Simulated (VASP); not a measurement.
# BP in VASP: single point with PBEsol+D3(BJ)

Aim: the single point of BP with PBEsol+D3(BJ).

Everything below comes from runs of VASP 6.6.1. Logs are shortened: lines on timing, memory, paths and dates and some standing lists are left out, and cuts for length are marked.

## (1) The cell of the first run

The cell holds a slab with vacuum, 2 atoms: a = 3.159 Å, b = 3.159 Å, c = 21.340 Å, α = 90.00°, β = 90.00°, γ = 120.00°.

## (2) Single point, PBEsol+D3(BJ)

Input file INCAR:

```
PREC = Accurate
ENCUT = 420
EDIFF = 1E-6
ISMEAR = 0
SIGMA = 0.04
LREAL = False
LASPH = True
NELM = 120
ALGO = Normal
ISIF = 2
LWAVE = False
LCHARG = False
LDIPOL = True
IDIPOL = 3
DIPOL = 0.5 0.5 0.644
GGA = PS
IVDW = 12
NBANDS = 11
GGA_COMPAT = False
NELMDL = -8
```

Input file KPOINTS:

```
regular mesh
0
Gamma
  12 12 1
```

Input file POSCAR:

```
BP
1.0
    3.1594430620      0.0000000000      0.0000000000
   -1.5797215310      2.7361579535      0.0000000000
    0.0000000000      0.0000000000     21.3400000000
B P
1 1
Direct
    0.3333333333      0.6666666667      0.6449230373
    0.0000000000      0.0000000000      0.6435854923
```

Potentials or basis: VASP PAW PBE potentials, release 64 (B, P).

The run is started by

```
> cat potpaw_PBE.64/B/POTCAR potpaw_PBE.64/P/POTCAR > POTCAR
> mpirun -np 1 vasp_std > vasp.out
```

OUTCAR:

```text
PREC = Accurate
   ENCUT = 420
   EDIFF = 1E-6
   ISMEAR = 0
   LREAL = False
   LASPH = True
   NELM = 120
   ISIF = 2
   GGA = PS
   IVDW = 12
   NELMDL = -8
 IVDW          = 12

 ion  position               nearest neighbor table
   1  0.333  0.667  0.645-   2 1.82   2 1.82   2 1.82
   2  0.000  0.000  0.644-   1 1.82   1 1.82   1 1.82

  LATTYP: Found a hexagonal cell.
 ALAT       =     3.1594430620
 C/A-ratio  =     6.7543549864

  Lattice vectors:

 A1 = (   3.1594430620,   0.0000000000,   0.0000000000)
 A2 = (  -1.5797215310,   2.7361579535,   0.0000000000)
 A3 = (   0.0000000000,   0.0000000000,  21.3400000000)

Analysis of symmetry for initial positions (statically):
=====================================================================
 Subroutine PRICEL returns:
 Original cell was already a primitive cell.

 Routine SETGRP: Setting up the symmetry group for a
 hexagonal supercell.

 Subroutine GETGRP returns: Found  6 space group operations
 (whereof  6 operations were pure point group operations)
 out of a pool of 24 trial point group operations.

The static configuration has the point symmetry C_3v.

Analysis of symmetry for dynamics (positions and initial velocities):
=====================================================================
 Subroutine PRICEL returns:
 Original cell was already a primitive cell.

 Routine SETGRP: Setting up the symmetry group for a
 hexagonal supercell.

 Subroutine GETGRP returns: Found  6 space group operations
 (whereof  6 operations were pure point group operations)
 out of a pool of 24 trial point group operations.

The dynamic configuration has the point symmetry C_3v.

 Subroutine INISYM returns: Found  6 space group operations
 (whereof  6 operations are pure point group operations),
 and found     1 'primitive' translations

----------------------------------------------------------------------------------------

                                     Primitive cell

  volume of cell :     184.4787

  direct lattice vectors                    reciprocal lattice vectors
     3.159443062  0.000000000  0.000000000     0.316511480  0.182737988  0.000000000
    -1.579721531  2.736157953  0.000000000     0.000000000  0.365475977  0.000000000
     0.000000000  0.000000000 21.340000000     0.000000000  0.000000000  0.046860356

  length of vectors
     3.159443062  3.159443062 21.340000000     0.365475977  0.365475977  0.046860356

  position of ions in fractional coordinates (direct lattice)
     0.333333333  0.666666667  0.644923037
     0.000000000  0.000000000  0.643585492

  ion indices of the primitive-cell ions
   primitive index   ion index
                 1           1
                 2           2

----------------------------------------------------------------------------------------

 KPOINTS: regular mesh

Automatic generation of k-mesh.
 Grid dimensions read from file:
 generate k-points for:   12   12    1

 Generating k-lattice:

  Cartesian coordinates                     Fractional coordinates (reciprocal lattice)
     0.026375957  0.015228166  0.000000000     0.083333333  0.000000000  0.000000000
     0.000000000  0.030456331  0.000000000     0.000000000  0.083333333  0.000000000
     0.000000000  0.000000000  0.046860356     0.000000000  0.000000000  1.000000000

  Length of vectors
     0.030456331  0.030456331  0.046860356

  Shift w.r.t. Gamma in fractional coordinates (k-lattice)
     0.000000000  0.000000000  0.000000000

 Subroutine IBZKPT returns following result:
 ===========================================

 Found     19 irreducible k-points:

 Following reciprocal coordinates:
            Coordinates               Weight
  0.000000  0.000000  0.000000      1.000000
  0.083333 -0.000000  0.000000      6.000000
  0.166667 -0.000000  0.000000      6.000000
  0.250000 -0.000000  0.000000      6.000000
  0.333333 -0.000000  0.000000      6.000000
  0.416667 -0.000000  0.000000      6.000000
[... 11 lines left out ...]
  0.333333  0.250000  0.000000     12.000000
  0.333333  0.333333  0.000000      2.000000
   k-points           NKPTS =     19   k-points in BZ     NKDIM =     19   number of bands    NBANDS=     11
   number of dos      NEDOS =    301   number of ions     NIONS =      2
   total plane-waves  NPLWV =  82944
   dimension x,y,z NGX =    24 NGY =   24 NGZ =  144
   dimension x,y,z NGXF=    48 NGYF=   48 NGZF=  288
   ions per type =               1   1
   NGX,Y,Z   is equivalent  to a cutoff of  12.63, 12.63, 11.22 a.u.
   NGXF,Y,Z  is equivalent  to a cutoff of  25.26, 25.26, 22.44 a.u.
 SYSTEM =  unknown system
   PREC   = accura    normal or accurate (medium, high low for compatibility)
   ISTART =      0    job   : 0-new  1-cont  2-samecut
   ICHARG =      2    charge: 1-file 2-atom 10-const
   ISPIN  =      1    spin polarized calculation?
   LNONCOLLINEAR =      F non collinear calculations
   LSORBIT =      F    spin-orbit coupling
   LASPH  =      T    aspherical Exc in radial PAW
   ENCUT  =  420.0 eV  30.87 Ry    5.56 a.u.   5.28  5.28 35.66*2*pi/ulx,y,z
   NELM   =    120;   NELMIN=  2; NELMDL= -8     # of ELM steps
   EDIFF  = 0.1E-05   stopping-criterion for ELM
   LREAL  =      F    real-space projection
   EDIFFG = 0.1E-04   stopping-criterion for IOM
   NSW    =      0    number of steps for IOM
   IBRION =     -1    ionic relax: 0-MD 1-quasi-New 2-CG
   NFREE  =      0    steps in history (QN), initial steepest desc. (CG)
   ISIF   =      2    stress and relaxation
   ISYM   =      2    0-nonsym 1-usesym 2-fastsym
   POTIM  = 0.5000    time-step for ionic-motion
   TEBEG  =    0.0;   TEEND  =   0.0 temperature during run
   PSTRESS=    0.0 pullay stress
   NELECT =       8.0000    total number of electrons
   NUPDOWN=      -1.0000    fix difference up-down
   EMIN   =  10.00;   EMAX   =-10.00  energy-range for DOS
   EFERMI =   0.00;   METHOD = LEGACY
   ISMEAR =     0;   SIGMA  =   0.04  broadening in eV -4-tet -1-fermi 0-gaus
   EFERMI_NEDOS =   21; number of points for ismear=-14 and -15
   IALGO  =     38    algorithm
   IMIX   =      4    mixing-type and parameters
     AMIX     =   0.40;   BMIX     =  1.00
     AMIX_MAG =   1.60;   BMIX_MAG =  1.00
  volume/ion in A,a.u.               =      92.24       622.46
  Fermi-wavevector in a.u.,A,eV,Ry     =   0.575161  1.086897  4.500946  0.330810
  Thomas-Fermi vector in A             =   1.617144
   LORBIT       =      0    0 simple, 1 ext, 2 COOP (PROOUT), +10 PAW based schemes
   GGA     = PS    functional components
   LHFCALC =     F    Hartree Fock is set to
   AEXX    =    0.0000 exact exchange contribution
   IVDW    =    12    specifies the selected vdW correction
   LEPSILON=     F    determine dielectric tensor
   LRPA    =     F    only Hartree local field effects (RPA)
 non-spin polarized calculation
 Gauss-broadening in eV      SIGMA  =   0.04
  energy-cutoff  :      420.00
  volume of cell :      184.48
 maximum number of plane-waves:      3627
 NGX is ok and might be reduce to    24
   NGX = 11   NGY = 11   NGZ = 71

 dipolmoment           0.000000      0.000000     -0.000000 electrons x Angstroem

 number of electron       8.0000001 magnetization

 dipolmoment           0.000000      0.000000      0.000890 electrons x Angstroem

 Free energy of the ion-electron system (eV)
  ---------------------------------------------------
  ext. energy  EPLUGINS =         0.00000000
  ---------------------------------------------------
  free energy    TOTEN  =       -12.69187844 eV

  energy without entropy =      -12.69187844  energy(sigma->0) =      -12.69187844

 E-fermi :  -3.3365     XC(G=0):  -2.0406

 val. band max:       -3.5602105409   @ k =   0.3333   0.3333   0.0000
 cond. band min:      -2.7313545976   @ k =   0.3333   0.3333   0.0000
 fundamental gap:      0.8288559434
 Fermi energy:        -3.3365066386

 k-point     1 :       0.0000    0.0000    0.0000
  band No.  band energies     occupation
      1     -17.4962      2.00000
      2      -7.9490      2.00000
      3      -5.1501      2.00000
      4      -5.1501      2.00000
      5       0.1858      0.00000
      6       1.2206      0.00000
      7       1.2206      0.00000
      8       1.3791      0.00000
      9       1.5799      0.00000
     10       2.4771      0.00000
     11       2.5133      0.00000

 k-point     2 :       0.0833   -0.0000    0.0000
  band No.  band energies     occupation
      1     -17.3864      2.00000
      2      -7.8295      2.00000
      3      -5.6918      2.00000
      4      -5.3677      2.00000
      5       0.3073      0.00000
      6       1.0463      0.00000
      7       1.5158      0.00000
      8       1.6729      0.00000
      9       1.7227      0.00000
     10       2.6174      0.00000
     11       2.7700      0.00000

 k-point     3 :       0.1667   -0.0000    0.0000
  band No.  band energies     occupation
      1     -17.0596      2.00000
      2      -7.4736      2.00000
      3      -6.9804      2.00000
      4      -5.8670      2.00000
      5       0.4864      0.00000
      6       0.8451      0.00000
      7       1.9235      0.00000
      8       2.1412      0.00000
      9       2.8712      0.00000
     10       3.0190      0.00000
     11       3.2294      0.00000
[... 197 lines left out ...]
 k-point    18 :       0.3333    0.2500    0.0000
  band No.  band energies     occupation
      1     -14.1455      2.00000
      2     -11.4843      2.00000
      3      -9.5964      2.00000
      4      -4.1048      2.00000
      5      -2.2363      0.00000
      6       3.0669      0.00000
      7       3.1431      0.00000
      8       4.6127      0.00000
      9       5.7880      0.00000
     10       6.5777      0.00000
     11       6.7330      0.00000

 k-point    19 :       0.3333    0.3333    0.0000
  band No.  band energies     occupation
      1     -13.8666      2.00000
      2     -11.5339      2.00000
      3     -10.0783      2.00000
      4      -3.5602      2.00000
      5      -2.7314      0.00000
      6       2.7064      0.00000
      7       3.9603      0.00000
      8       5.0170      0.00000
      9       6.3813      0.00000
     10       7.4062      0.00000
     11       7.5108      0.00000

------------------------ aborting loop because EDIFF is reached ----------------------------------------

 vacuum level on the upper side and lower side of the slab       (xc-potential included)        -0.109        -0.120

 Edisp (eV)   -0.17047

 E8    (eV) :    -0.1030

  FORCE on cell =-STRESS in cart. coord.  units (eV):
  Direction    XX          YY          ZZ          XY          YZ          ZX
  --------------------------------------------------------------------------------------
  -------------------------------------------------------------------------------------
  Total       1.23125     1.23125    -0.00705     0.00000     0.00000     0.00000
  in kB      10.69330    10.69330    -0.06121     0.00000     0.00000     0.00000
  external pressure =        7.11 kB  Pullay stress =        0.00 kB

 VOLUME and BASIS-vectors are now :
 -----------------------------------------------------------------------------
  energy-cutoff  :      420.00
  volume of cell :      184.48
      direct lattice vectors                 reciprocal lattice vectors
     3.159443062  0.000000000  0.000000000     0.316511480  0.182737988  0.000000000
    -1.579721531  2.736157953  0.000000000     0.000000000  0.365475977  0.000000000
     0.000000000  0.000000000 21.340000000     0.000000000  0.000000000  0.046860356

 POSITION                                       TOTAL-FORCE (eV/Angst)
 -----------------------------------------------------------------------------------
     -0.00000      1.82411     13.76266        -0.000000      0.000000     -0.068942
      0.00000      0.00000     13.73411         0.000000     -0.000000      0.068942
 -----------------------------------------------------------------------------------
    total drift:                                0.000000     -0.000000      0.000020

  FREE ENERGIE OF THE ION-ELECTRON SYSTEM (eV)
  ---------------------------------------------------
  free  energy   TOTEN  =       -12.8623441837 eV

  energy  without entropy=      -12.8623441837  energy(sigma->0) =      -12.86234418

 vacuum level on the upper side and lower side of the slab         1.401         1.383
```

Wall time 36 s (1 thread of Intel Xeon 8481C, shared host); peak memory 0.28 GiB.

What came out:

```yaml
Free_energy: -12.8623 eV
Largest_force: 0.069 eV/Å
Band_gap_on_the_k_mesh: 0.83 eV
Dispersion_energy_per_atom: -0.085 eV
```

Forces on the atoms (eV/Å):
```
B    0.000  0.000 -0.069
P    0.000  0.000  0.069
```

Levels at points of the mesh, in eV from the valence-band top:
| k point | band 2 | band 3 | band 4 | band 5 | band 6 | band 7 |
| --- | --- | --- | --- | --- | --- | --- |
| (0.00, 0.00, 0.00) | -4.39 | -1.59 | -1.59 | 3.75 | 4.78 | 4.78 |
| (0.50, 0.00, 0.00) | -8.50 | -3.68 | -1.13 | 1.40 | 2.96 | 7.95 |

Caveat: the PAW data sets were made with another functional, which shifts forces and pressure a little.
